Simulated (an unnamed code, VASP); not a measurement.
**Two plane-wave programs on HfO2**

POSCAR

```
HfO2
1.0
    0.0000000000      2.6556190372      2.5291609878
    2.6556190372      0.0000000000      2.5291609878
    2.6556190372      2.6556190372      0.0000000000
Hf O
1 2
Direct
    0.0000000000      0.0000000000      0.0000000000
    0.2500000000      0.2500000000      0.2500000000
    0.7500000000      0.7500000000      0.7500000000
```

Contents of INCAR.step1:

```
SYSTEM = HfO2
ALGO = Normal
EDIFF = 1E-4
ENCUT = 520
GGA = PE
ISMEAR = 0
LASPH = .True.
LCHARG = .False.
LREAL = .False.
LWAVE = .True.
NBANDS = 18
NELM = 100
PREC = Accurate
SIGMA = 0.05
```

File INCAR.step2:

```
SYSTEM = HfO2
ALGO = Normal
EDIFF = 1E-6
ENCUT = 520
ISIF = 2
ISMEAR = 0
ISTART = 1
LASPH = .True.
LCHARG = .False.
LMIXTAU = .True.
LREAL = .False.
LWAVE = .False.
METAGGA = R2SCAN
NBANDS = 18
NELM = 100
PREC = Accurate
SIGMA = 0.05
```

KPOINTS

```
k-points
0
Gamma
  8 8 8
  0 0 0
```

Input for the unnamed code:

```yaml
crystal:
  lattice:
    - [0.0, 2.6556190372, 2.5291609878]
    - [2.6556190372, 0.0, 2.5291609878]
    - [2.6556190372, 2.6556190372, 0.0]
  atoms:
    - { symbol: Hf, position: [0.0, 0.0, 0.0] }
    - { symbol: O, position: [0.25, 0.25, 0.25] }
    - { symbol: O, position: [0.75, 0.75, 0.75] }
basis:
  ecutwfc: 500
kpoints:
  mp_grid: { grid: [8, 8, 8] }
hamiltonian:
  xc: r2scan
scf:
  occupations: { method: gaussian, width: 0.05 }
output:
  forces: true
  stress: true
  eigenvalues: true
```

Change from the starting cell: strain +0.050 along x and y, +0.000 along z, atoms carried along.

Alike in both runs: task single point; functional r2SCAN; k mesh 8 × 8 × 8; occupations gaussian, width 0.05 eV; no spin polarisation.

```csv
,VASP,unnamed code
version,VASP 6.6.1,unnamed code
potentials or method,"VASP PAW PBE potentials, release 64 (Hf_pv, O)","scalar-relativistic, plane waves, PAW"
plane-wave cutoff (eV),520,500
valence electrons in the cell,22,38
```

|  | VASP | unnamed code | unnamed code less VASP |
| --- | --- | --- | --- |
| gap on the k mesh at the Fermi level (eV) | 3.56 | 3.59 | +0.024 |
| least direct gap on the mesh (eV) | 3.62 | 3.64 | +0.015 |
| pressure (GPa) | -24.4 | -21.4 | +2.98 |
| traceless stress, the component that is largest in VASP (GPa) | 14.22 | 14.03 | -0.191 |

VASP's potentials were made for PBE, not for r2SCAN. VASP's potentials hold 22 valence electrons a cell and the unnamed code's 38, so a difference there can come from the potentials and not from the codes.

Spin-orbit coupling is off throughout.

Time and hardware:

- unnamed code: 4.1 s of wall time on 2 threads of a virtual AMD Turin (Zen 5), started by `dft run input.yaml --threads 2 --pin off --max-ram 5120MiB --backend cpu --events-out ev --progress --plain --runs-dir out`.

Each time is that of a single run on a shared host, so it is rough. A run may also have computed things that aren't shown. The unnamed code was a development build.
